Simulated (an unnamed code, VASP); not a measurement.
SnO2 in VASP and in the unnamed code

```
CELL_PARAMETERS angstrom
-2.00550 2.00550 5.12274
2.00550 -2.00550 5.12274
2.00550 2.00550 -5.12274
ATOMIC_POSITIONS crystal
Sn 0.75000 0.25000 0.50000
Sn 0.00000 0.00000 0.00000
O 0.62417 0.76878 0.85540
O 0.95292 0.45292 0.50000
O 0.20292 0.20292 0.00000
O 0.54708 0.04708 0.50000
```

Alike in both runs: task single point; functional PBEsol; k mesh 10 × 10 × 10; occupations gaussian, width 0.05 eV; no spin polarisation.

```csv
,VASP,unnamed code
version,VASP 6.6.1,unnamed code
potentials or method,"VASP PAW PBE potentials, release 64 (Sn_d, O)","scalar-relativistic, plane waves, PAW"
plane-wave cutoff (eV),520,420
valence electrons in the cell,52,52
```

VASP gave:

```
gap on the k mesh at the Fermi level (eV)                     : 0.73
least direct gap on the mesh (eV)                             : 1.31
pressure (GPa)                                                : -1.9
traceless stress, the component that is largest in VASP (GPa) : -0.96
rms of the force components (eV/Å)                            : 0.816
```

**Question.** Which values does the unnamed code return?

**Answer.** gap on the k mesh at the Fermi level (eV): 0.74; least direct gap on the mesh (eV): 1.32; pressure (GPa): -2.6; traceless stress, the component that is largest in VASP (GPa): -1.03; rms of the force components (eV/Å): 0.816.

VASP's potentials were made for PBE, not for PBEsol, and the unnamed code warns of the same on its side. Atom by atom the forces differ by 0.019 eV/Å (rms over components).

Time and hardware:

|  | VASP | unnamed code |
| --- | --- | --- |
| wall time | not given | 146 s |
| run on | 1 MPI rank | 2 threads |
| processor | AMD EPYC 7R13 (Zen 3) | Arm Neoverse N1 |
| GPUs | 1 NVIDIA H100 GPU | none |
| launch command | `mpirun -np 1 vasp_std > vasp.out` | `dft run input.yaml --threads 2 --pin off --max-ram 4096MiB --backend cpu --events-out ev --progress --plain --runs-dir out` |

Each time is that of a single run on a host shared with other jobs, which can slow it. A time includes anything else that the run computed. The unnamed code was a development build.
